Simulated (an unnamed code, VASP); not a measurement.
## One calculation of Co, two programs

The input INCAR:

```
SYSTEM = Co
ALGO = Normal
EDIFF = 1E-6
ENCUT = 520
GGA = PS
ISIF = 2
ISMEAR = 0
ISPIN = 2
KPAR = 4
LASPH = .True.
LCHARG = .False.
LMAXMIX = 4
LORBIT = 11
LREAL = .False.
LWAVE = .False.
MAGMOM = 1.83 1.83 1.83 1.83
NBANDS = 30
NELM = 150
PREC = Accurate
SIGMA = 0.1
```

The input KPOINTS:

```
k-points
0
Gamma
  24 24 8
  0 0 0
```

The input POSCAR:

```
Co
1.0
    2.6025237331      0.0000000000      0.0000000000
   -1.3012618666      2.2538516668      0.0000000000
    0.0000000000      0.0000000000      8.4427313303
Co
4
Direct
    0.0000000000      0.0000000000      0.0000000000
    0.3333333333      0.6666666667      0.2500000000
    0.0000000000      0.0000000000      0.5000000000
    0.6666666667      0.3333333333      0.7500000000
```

Input for the unnamed code:

```yaml
crystal:
  lattice:
    - [2.6025237331, 0.0, 0.0]
    - [-1.3012618666, 2.2538516668, 0.0]
    - [0.0, 0.0, 8.4427313303]
  atoms:
    - { symbol: Co, position: [0.0, 0.0, 0.0], spin: 1.83 }
    - { symbol: Co, position: [0.3333333333, 0.6666666667, 0.25], spin: 1.83 }
    - { symbol: Co, position: [0.0, 0.0, 0.5], spin: 1.83 }
    - { symbol: Co, position: [0.6666666667, 0.3333333333, 0.75], spin: 1.83 }
basis:
  ecutwfc: 420
kpoints:
  mp_grid: { grid: [24, 24, 8] }
hamiltonian:
  xc: pbesol
scf:
  occupations: { method: gaussian, width: 0.1 }
output:
  forces: true
  stress: true
  eigenvalues: true
  populations: true
magnetization:
  spin_polarized: true
```

Change from the starting cell: equal strain along all axes, cell held, atoms relaxed: +6.0 %.

Alike in both runs: task single point; functional PBEsol; k mesh 24 × 24 × 8; occupations gaussian, width 0.1 eV; collinear spin.

```csv
,VASP,unnamed code
version,VASP 6.6.1,unnamed code
potentials or method,"VASP PAW PBE potentials, release 64 (Co)","scalar-relativistic, plane waves, PAW"
plane-wave cutoff (eV),520,420
valence electrons in the cell,36,68
```

```csv
,VASP,unnamed code,unnamed code less VASP
gap on the k mesh at the Fermi level (eV),none,none,-
pressure (GPa),-28.2,-28.1,+0.15
"traceless stress, the component that is largest in VASP (GPa)",0.01,0.08,+0.068
net moment per atom (μB),1.71,1.73,+0.016
size of the moment on the site where the two differ most (μB),1.76,1.82,+0.058
```

VASP's potentials were made for PBE, not for PBEsol. Site moments also hang on the region over which each program counts them. A gap of «none» marks a metal or a gap that the smearing closes. Both programs put the cell under strong tension, so it lies far from rest at this level. VASP's potentials hold 36 valence electrons a cell and the unnamed code's 68, so a difference there can come from the potentials and not from the codes.

How long it took:

|  | unnamed code | VASP |
| --- | --- | --- |
| wall time | 134 s | not given |
| run on | 1 thread | 4 cores (one MPI rank each) |
| processor | Arm Neoverse V1 | Intel Xeon Platinum 8259CL (Skylake/Cascade Lake) |
| launch command | `dft run input.yaml --threads 1 --pin off --max-ram 2560MiB --backend cpu --events-out ev --progress --plain --runs-dir out` | `mpirun -np 4 vasp_std > vasp.out` |

Each run was timed once on a shared host, so it is rough. A time includes anything else that the run computed. The unnamed code was a development build.
